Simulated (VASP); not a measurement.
# Cr (Fm-3m) in VASP: single point with r2SCAN

Aim: the single point of Cr with r2SCAN.

Everything below comes from runs of VASP 6.6.1. Logs are shortened: lines on timing, memory, paths and dates and some standing lists are left out, and cuts for length are marked.

### Step 1. The cell of the first run

It takes space group Fm-3m (No. 225, cubic). The conventional cell has a = 3.658 Å, b = 3.658 Å, c = 3.658 Å, α = 90.00°, β = 90.00°, γ = 90.00°. Within 3.4 Å of Cr (site symmetry m-3m) lie 12 Cr at 2.59 Å.

### Step 2. Single point, r2SCAN

Input file POSCAR:

```
Cr
1.0
    0.0000000000      1.8288920000      1.8288920000
    1.8288920000      0.0000000000      1.8288920000
    1.8288920000      1.8288920000      0.0000000000
Cr
1
Direct
    0.0000000000      0.0000000000      0.0000000000
```

Input file INCAR.step1:

```
ALGO     = Normal         # electronic algorithm
EDIFF    = 1E-4           # SCF threshold, eV
ENCUT    = 520            # plane-wave cutoff, eV
GGA      = PE             # functional
ISMEAR   = 0              # smearing method
LASPH    = True           # aspherical terms in the spheres
LCHARG   = False          # write CHGCAR
LREAL    = False          # projectors in reciprocal space
LWAVE    = True           # write WAVECAR
NBANDS   = 12             # bands
NELM     = 80             # most SCF steps
PREC     = Accurate       # precision mode
SIGMA    = 0.048          # smearing width, eV
```

Input file INCAR.step2:

```
ALGO     = Normal         # electronic algorithm
EDIFF    = 1E-6           # SCF threshold, eV
ENCUT    = 520            # plane-wave cutoff, eV
ISIF     = 2              # what is computed and relaxed
ISMEAR   = 0              # smearing method
ISTART   = 1            
LASPH    = True           # aspherical terms in the spheres
LCHARG   = False          # write CHGCAR
LMIXTAU  = True         
LREAL    = False          # projectors in reciprocal space
LWAVE    = False          # write WAVECAR
METAGGA  = R2SCAN         # meta-GGA
NBANDS   = 12             # bands
NELM     = 80             # most SCF steps
PREC     = Accurate       # precision mode
SIGMA    = 0.048          # smearing width, eV
```

Input file KPOINTS:

```
k-points
0
Gamma
  16 16 16
```

Potentials or basis: VASP PAW PBE potentials, release 64 (Cr_pv).

Started as:

```
> cat potpaw_PBE.64/Cr_pv/POTCAR > POTCAR
> cp INCAR.step1 INCAR
> mpirun -np 1 vasp_std > vasp.out
> cp INCAR.step2 INCAR
> mpirun -np 1 vasp_std > vasp.out
```

OUTCAR:

```text
EDIFF = 1E-6
   ENCUT = 520
   ISIF = 2
   ISMEAR = 0
   ISTART = 1
   LASPH = True
   LREAL = False
   METAGGA = R2SCAN
   NELM = 80
   PREC = Accurate

 ion  position               nearest neighbor table
   1  0.000  0.000  0.000-

  LATTYP: Found a face centered cubic cell.
 ALAT       =     3.6577840000

  Lattice vectors:

 A1 = (   0.0000000000,   1.8288920000,   1.8288920000)
 A2 = (   1.8288920000,   0.0000000000,   1.8288920000)
 A3 = (   1.8288920000,   1.8288920000,   0.0000000000)

Analysis of symmetry for initial positions (statically):
=====================================================================
 Subroutine PRICEL returns:
 Original cell was already a primitive cell.

 Routine SETGRP: Setting up the symmetry group for a
 face centered cubic supercell.

 Subroutine GETGRP returns: Found 48 space group operations
[... 9 lines left out ...]

 Routine SETGRP: Setting up the symmetry group for a
 face centered cubic supercell.

 Subroutine GETGRP returns: Found 48 space group operations
[... 11 lines left out ...]
                                     Primitive cell

  volume of cell :      12.2347

  direct lattice vectors                    reciprocal lattice vectors
     0.000000000  1.828892000  1.828892000    -0.273389571  0.273389571  0.273389571
     1.828892000  0.000000000  1.828892000     0.273389571 -0.273389571  0.273389571
     1.828892000  1.828892000  0.000000000     0.273389571  0.273389571 -0.273389571

  length of vectors
     2.586443871  2.586443871  2.586443871     0.473524628  0.473524628  0.473524628

  position of ions in fractional coordinates (direct lattice)
     0.000000000  0.000000000  0.000000000

  ion indices of the primitive-cell ions
   primitive index   ion index
                 1           1

----------------------------------------------------------------------------------------

 KPOINTS: k-points

Automatic generation of k-mesh.
 Grid dimensions read from file:
 generate k-points for:   16   16   16

 Generating k-lattice:

  Cartesian coordinates                     Fractional coordinates (reciprocal lattice)
    -0.017086848  0.017086848  0.017086848     0.062500000  0.000000000  0.000000000
     0.017086848 -0.017086848  0.017086848     0.000000000  0.062500000  0.000000000
     0.017086848  0.017086848 -0.017086848     0.000000000  0.000000000  0.062500000

  Length of vectors
     0.029595289  0.029595289  0.029595289

  Shift w.r.t. Gamma in fractional coordinates (k-lattice)
     0.000000000  0.000000000  0.000000000

 Subroutine IBZKPT returns following result:
 ===========================================

 Found    145 irreducible k-points:

 Following reciprocal coordinates:
            Coordinates               Weight
  0.000000  0.000000  0.000000      1.000000
  0.062500  0.000000  0.000000      8.000000
  0.125000  0.000000  0.000000      8.000000
  0.187500  0.000000  0.000000      8.000000
  0.250000  0.000000  0.000000      8.000000
  0.312500  0.000000  0.000000      8.000000
[... 16 lines left out ...]
 -0.125000  0.062500  0.000000     24.000000
 -0.062500  0.062500  0.000000     12.000000
 [... further k-points ...]
   k-points           NKPTS =    145   k-points in BZ     NKDIM =    145   number of bands    NBANDS=     12
   number of dos      NEDOS =    301   number of ions     NIONS =      1
   total plane-waves  NPLWV =   8000
   dimension x,y,z NGX =    20 NGY =   20 NGZ =   20
   dimension x,y,z NGXF=    40 NGYF=   40 NGZF=   40
   ions per type =               1
   NGX,Y,Z   is equivalent  to a cutoff of  12.86, 12.86, 12.86 a.u.
   NGXF,Y,Z  is equivalent  to a cutoff of  25.71, 25.71, 25.71 a.u.
 SYSTEM =  unknown system
   PREC   = accura    normal or accurate (medium, high low for compatibility)
   ISTART =      1    job   : 0-new  1-cont  2-samecut
   ICHARG =      0    charge: 1-file 2-atom 10-const
   ISPIN  =      1    spin polarized calculation?
   LNONCOLLINEAR =      F non collinear calculations
   LSORBIT =      F    spin-orbit coupling
   LASPH  =      T    aspherical Exc in radial PAW
   ENCUT  =  520.0 eV  38.22 Ry    6.18 a.u.   4.81  4.81  4.81*2*pi/ulx,y,z
   NELM   =     80;   NELMIN=  2; NELMDL=  0     # of ELM steps
   EDIFF  = 0.1E-05   stopping-criterion for ELM
   LREAL  =      F    real-space projection
   EDIFFG = 0.1E-04   stopping-criterion for IOM
   NSW    =      0    number of steps for IOM
   IBRION =     -1    ionic relax: 0-MD 1-quasi-New 2-CG
   NFREE  =      0    steps in history (QN), initial steepest desc. (CG)
   ISIF   =      2    stress and relaxation
   ISYM   =      2    0-nonsym 1-usesym 2-fastsym
   POTIM  = 0.5000    time-step for ionic-motion
   TEBEG  =    0.0;   TEEND  =   0.0 temperature during run
   PSTRESS=    0.0 pullay stress
   NELECT =      12.0000    total number of electrons
   NUPDOWN=      -1.0000    fix difference up-down
   EMIN   =  10.00;   EMAX   =-10.00  energy-range for DOS
   EFERMI =   0.00;   METHOD = LEGACY
   ISMEAR =     0;   SIGMA  =   0.05  broadening in eV -4-tet -1-fermi 0-gaus
   EFERMI_NEDOS =   21; number of points for ismear=-14 and -15
   IALGO  =     38    algorithm
   IMIX   =      4    mixing-type and parameters
     AMIX     =   0.40;   BMIX     =  1.00
     AMIX_MAG =   1.60;   BMIX_MAG =  1.00
  volume/ion in A,a.u.               =      12.23        82.56
  Fermi-wavevector in a.u.,A,eV,Ry     =   1.626562  3.073756 35.996971  2.645703
  Thomas-Fermi vector in A             =   2.719501
   LORBIT       =      0    0 simple, 1 ext, 2 COOP (PROOUT), +10 PAW based schemes
   METAGGA = R2SCAN    functional components
   LHFCALC =     F    Hartree Fock is set to
   AEXX    =    0.0000 exact exchange contribution
   IVDW    =     0    specifies the selected vdW correction
   LEPSILON=     F    determine dielectric tensor
   LRPA    =     F    only Hartree local field effects (RPA)
 non-spin polarized calculation
 Gauss-broadening in eV      SIGMA  =   0.05
  energy-cutoff  :      520.00
  volume of cell :       12.23
 maximum number of plane-waves:       343
   NGX =  9   NGY =  9   NGZ =  9

 number of electron      11.9999999 magnetization

 Free energy of the ion-electron system (eV)
  ---------------------------------------------------
  ext. energy  EPLUGINS =         0.00000000
  ---------------------------------------------------
  free energy    TOTEN  =       -14.33208741 eV

  energy without entropy =      -14.33034500  energy(sigma->0) =      -14.33121620

 E-fermi :   9.8939     XC(G=0): -14.5912

 val. band max:        9.8878676676   @ k =   0.3750   0.3125   0.0625
 cond. band min:       9.8989308192   @ k =   0.4375   0.1250   0.0000
 fundamental gap:      0.0110631517
 Fermi energy:         9.8938849315

 k-point     1 :       0.0000    0.0000    0.0000
  band No.  band energies     occupation
      1     -34.1597      2.00000
      2     -34.1597      2.00000
      3     -34.1597      2.00000
      4       1.9219      2.00000
      5       9.4462      2.00000
      6       9.4462      2.00000
      7       9.4462      2.00000
      8      11.3823      0.00000
      9      11.3823      0.00000
     10      13.3181      0.00000
     11      30.0879      0.00000
     12      36.0582      0.00000

 k-point     2 :       0.0625    0.0000    0.0000
  band No.  band energies     occupation
      1     -34.1913      2.00000
      2     -34.1637      2.00000
      3     -34.1637      2.00000
      4       2.0834      2.00000
      5       9.3683      2.00000
      6       9.4985      2.00000
      7       9.4985      2.00000
      8      11.3527      0.00000
      9      11.3527      0.00000
     10      13.3176      0.00000
     11      30.1254      0.00000
     12      34.6178      0.00000

 k-point     3 :       0.1250    0.0000    0.0000
  band No.  band energies     occupation
      1     -34.2806      2.00000
      2     -34.1749      2.00000
      3     -34.1749      2.00000
      4       2.5532      2.00000
      5       9.1631      2.00000
      6       9.6309      2.00000
      7       9.6310      2.00000
      8      11.2921      0.00000
      9      11.2921      0.00000
     10      13.3163      0.00000
     11      29.9094      0.00000
     12      32.4588      0.00000

 k-point     4 :       0.1875    0.0000    0.0000
  band No.  band energies     occupation
      1     -34.4129      2.00000
      2     -34.1917      2.00000
      3     -34.1917      2.00000
      4       3.2817      2.00000
      5       8.9096      2.00000
      6       9.7629      1.99989
      7       9.7629      1.99989
      8      11.2866      0.00000
      9      11.2866      0.00000
     10      13.3137      0.00000
     11      28.3675      0.00000
     12      31.4064      0.00000

 k-point     5 :       0.2500    0.0000    0.0000
  band No.  band energies     occupation
      1     -34.5669      2.00000
      2     -34.2114      2.00000
      3     -34.2114      2.00000
      4       4.1653      2.00000
      5       8.7334      2.00000
      6       9.7886      1.99807
      7       9.7887      1.99806
      8      11.4408      0.00000
      9      11.4408      0.00000
     10      13.3090      0.00000
     11      26.0195      0.00000
     12      30.8812      0.00000
[... 228 lines left out ...]
      1     -34.6195      2.00000
      2     -34.2499      2.00000
      3     -34.2096      2.00000
      4       4.5860      2.00000
      5       8.6344      2.00000
      6       9.7217      2.00000
      7       9.8545      1.75439
      8      11.2517      0.00000
      9      11.8694      0.00000
     10      13.3088      0.00000
     11      25.2997      0.00000
     12      30.3004      0.00000

 k-point    22 :      -0.1875    0.0625    0.0000
  band No.  band energies     occupation
      1     -34.4694      2.00000
      2     -34.2273      2.00000
      3     -34.1899      2.00000
      4       3.6939      2.00000
      5       8.7560      2.00000
      6       9.7873      1.99831
      7       9.8682      1.55140
      8      11.0522      0.00000
      9      11.5825      0.00000
     10      13.3130      0.00000
     11      27.7007      0.00000
     12      30.7899      0.00000

 k-point    23 :      -0.1250    0.0625    0.0000
  band No.  band energies     occupation
      1     -34.3337      2.00000
      2     -34.2039      2.00000
      3     -34.1742      2.00000
      4       2.9054      2.00000
      5       8.9992      2.00000
      6       9.7295      2.00000
      7       9.7320      2.00000
      8      11.0862      0.00000
      9      11.4411      0.00000
     10      13.3155      0.00000
     11      29.6451      0.00000
     12      31.5243      0.00000

 k-point    24 :      -0.0625    0.0625    0.0000
  band No.  band energies     occupation
      1     -34.2356      2.00000
      2     -34.1816      2.00000
      3     -34.1650      2.00000
      4       2.3477      2.00000
      5       9.2331      2.00000
      6       9.5744      2.00000
      7       9.6001      2.00000
      8      11.2252      0.00000
      9      11.3964      0.00000
     10      13.3170      0.00000
     11      30.1344      0.00000
     12      33.3167      0.00000

 [... further k-points ...]

------------------------ aborting loop because EDIFF is reached ----------------------------------------

  FORCE on cell =-STRESS in cart. coord.  units (eV):
  Direction    XX          YY          ZZ          XY          YZ          ZX
  --------------------------------------------------------------------------------------
  -------------------------------------------------------------------------------------
  Total       -0.8733853     -0.8733853     -0.8733853      0.0000000     -0.0000000      0.0000000
  in kB     -114.3726748   -114.3726748   -114.3726748      0.0000000     -0.0000000      0.0000000
  external PRESSURE =    -114.3726748 kB  Pullay stress =       0.0000000 kB

 VOLUME and BASIS-vectors are now :
 -----------------------------------------------------------------------------
  energy-cutoff  :      520.00
  volume of cell :       12.23
      direct lattice vectors                 reciprocal lattice vectors
     0.000000000  1.828892000  1.828892000    -0.273389571  0.273389571  0.273389571
     1.828892000  0.000000000  1.828892000     0.273389571 -0.273389571  0.273389571
     1.828892000  1.828892000  0.000000000     0.273389571  0.273389571 -0.273389571

 POSITION                                       TOTAL-FORCE (eV/Angst)
 -----------------------------------------------------------------------------------
      0.00000      0.00000      0.00000         0.000000      0.000000     -0.000000
 -----------------------------------------------------------------------------------
    total drift:                                0.000000      0.000000      0.000000

  FREE ENERGIE OF THE ION-ELECTRON SYSTEM (eV)
  ---------------------------------------------------
  free  energy   TOTEN  =       -14.3320874106 eV

  energy  without entropy=      -14.3303449974  energy(sigma->0) =      -14.33121620
```

Wall time 54 s (1 thread of Intel Xeon Platinum 8488C (Sapphire Rapids), shared host); peak memory 0.14 GiB.

What came out:

* Free energy: -14.3321 eV
* Pressure: -11.4 GPa
* Band gap on the k mesh: zero (band 6 reaches 12.53 eV, above the bottom of band 7 at 9.45 eV)

Caveat: the PAW data sets were made with another functional, which shifts forces and pressure a little; the run has no spin polarisation.
